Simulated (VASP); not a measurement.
Set up this calculation in VASP 6.6.1, as the native input.

| Property | Result |
| --- | --- |
| Task | single point |
| Functional | PBEsol |
| Potentials or basis | VASP PAW PBE potentials, release 64 (Cd, O) |
| Cutoff | 600 eV |
| k mesh | 8 × 8 × 8 |
| Occupations | fermi-dirac, width 0.01 eV |
| Spin | no spin polarisation |
| Dipole correction | no |
| Further INCAR settings | ALGO = Normal; EDIFF = 1e-06; NBANDS = 16 |

The structure of CdO lies in POSCAR:

```
CdO
1.0
    3.3226950000      0.0000000000      0.0000000000
    1.6613475000      2.8775382790      0.0000000000
    1.6613475000      0.9591794263      2.7129691070
Cd O
1 1
Direct
    0.0000000000      0.0000000000      0.0000000000
    0.5000000000      0.5000000000      0.5000000000
```

The input as run:

INCAR

```
SYSTEM = CdO
PREC = Accurate
ENCUT = 600
EDIFF = 1E-6
ISMEAR = -1
SIGMA = 0.01
LREAL = .False.
LASPH = .True.
NELM = 120
ALGO = Normal
ISIF = 2
LWAVE = .False.
LCHARG = .False.
GGA = PS
NBANDS = 16
GGA_COMPAT = .False.
```

KPOINTS

```
regular mesh
0
Gamma
  8 8 8
  0 0 0
```

Potentials or basis: VASP PAW PBE potentials, release 64 (Cd, O).

Run with:

```console
$ cat potpaw_PBE.64/Cd/POTCAR potpaw_PBE.64/O/POTCAR > POTCAR
$ mpirun -np 1 vasp_std > vasp.out
```

It gave:

```yaml
Pressure: 0.5 GPa
Band_gap_on_the_k_mesh: zero (bands 9 and 10 overlap by 0.53 eV)
```

Caveat: semilocal functionals underestimate gaps, so a narrow gap can read as zero; the PAW data sets were made with another functional, which shifts forces and pressure a little.

It took 16 s on 1 thread of Intel(R) Xeon(R) 6975P-C (Granite Rapids), with other jobs on the host, peak memory 0.16 GiB.
